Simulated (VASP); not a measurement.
Se: single point with PBE

Crystal: Se.

```
Se
1.0
    -2.66793    2.66793    1.33925
     2.66793   -2.66793    1.33925
     2.66793    2.66793   -1.33925
Se
2
Cartesian
  0.0000 -1.3340 -0.3348
  0.0000 1.3340 0.3348
```

- Program: VASP 6.6.1
- Task: single point
- Functional: PBE
- Potentials or basis: VASP PAW PBE potentials, release 64 (Se)
- Cutoff: 520 eV
- k mesh: 16 × 16 × 16
- Occupations: fermi-dirac, width 0.1 eV
- Spin: no spin polarisation
- Dipole correction: no
- k mesh for the DOS: 24 × 24 × 24
- Occupations for the DOS: tetrahedron
- Further INCAR settings: ALGO = Normal; EDIFF = 1e-07; NBANDS = 13

```
Valence electrons inside the program's atomic spheres : Se 3.73
```

Levels at points of the mesh, in eV from the Fermi level:
```tsv
k point	band 3	band 4	band 5	band 6	band 7	band 8	band 9	band 10
(0.00, 0.00, 0.00)	-5.99	-5.99	1.37	1.37	1.95	3.37	3.46	7.86
(0.50, 0.00, 0.00)	-7.32	-5.94	-4.50	-1.34	-0.06	0.05	5.86	6.99
(0.50, 0.50, 0.00)	-3.58	-3.58	-3.29	-3.29	3.29	3.29	9.35	9.35
(0.50, 0.50, 0.50)	-8.36	-8.36	2.76	2.76	3.17	3.17	10.87	10.87
```

Run time: 10 min on 1 thread of Intel(R) Xeon(R) Platinum 8375C CPU @ 2.90GHz (Ice Lake), with other jobs on the host, peak memory 0.58 GiB.
